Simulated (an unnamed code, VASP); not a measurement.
# One calculation of W, two programs

```
W
1.0
    -1.02607    1.65063    1.65063
     1.65063   -1.02607    1.65063
     1.65063    1.65063   -1.02607
W
1
Direct
  0.00000 0.00000 0.00000
```

Alike in both runs: task single point; functional r2SCAN; k mesh 24 × 24 × 24; occupations gaussian, width 0.15 eV; no spin polarisation.

```csv
,VASP,unnamed code
version,VASP 6.6.1,unnamed code
potentials or method,"VASP PAW PBE potentials, release 64 (W_sv)","scalar-relativistic, plane waves, PAW"
plane-wave cutoff (eV),520,500
valence electrons in the cell,14,14
```

|  | VASP | unnamed code | unnamed code less VASP |
| --- | --- | --- | --- |
| gap on the k mesh at the Fermi level (eV) | none | none | - |
| pressure (GPa) | 25.1 | 23.2 | -1.94 |
| traceless stress, the component that is largest in VASP (GPa) | -13.04 | -12.92 | +0.128 |

VASP's potentials were made for PBE, not for r2SCAN. A gap of «none» marks a metal or a gap that the smearing closes. With one functional, cell and mesh, what is left measures potentials, basis and numerics.

Spin-orbit coupling is off throughout.

Time and hardware:

|  | VASP | unnamed code |
| --- | --- | --- |
| wall time | not given | 18 s |
| run on | 1 core | 1 thread |
| processor | AMD EPYC 7R13 (Zen 3) | Intel Xeon Platinum 8488C (Sapphire Rapids) |
| launch command | `mpirun -np 1 vasp_std > vasp.out` | `dft run input.yaml --threads 1 --pin off --max-ram 2560MiB --backend cpu --events-out ev --progress --plain --runs-dir out` |

Each time is that of a single run on a shared host, so it is rough. A run may also have computed things that aren't shown. The unnamed code was a development build. These times show the scale of the cost.
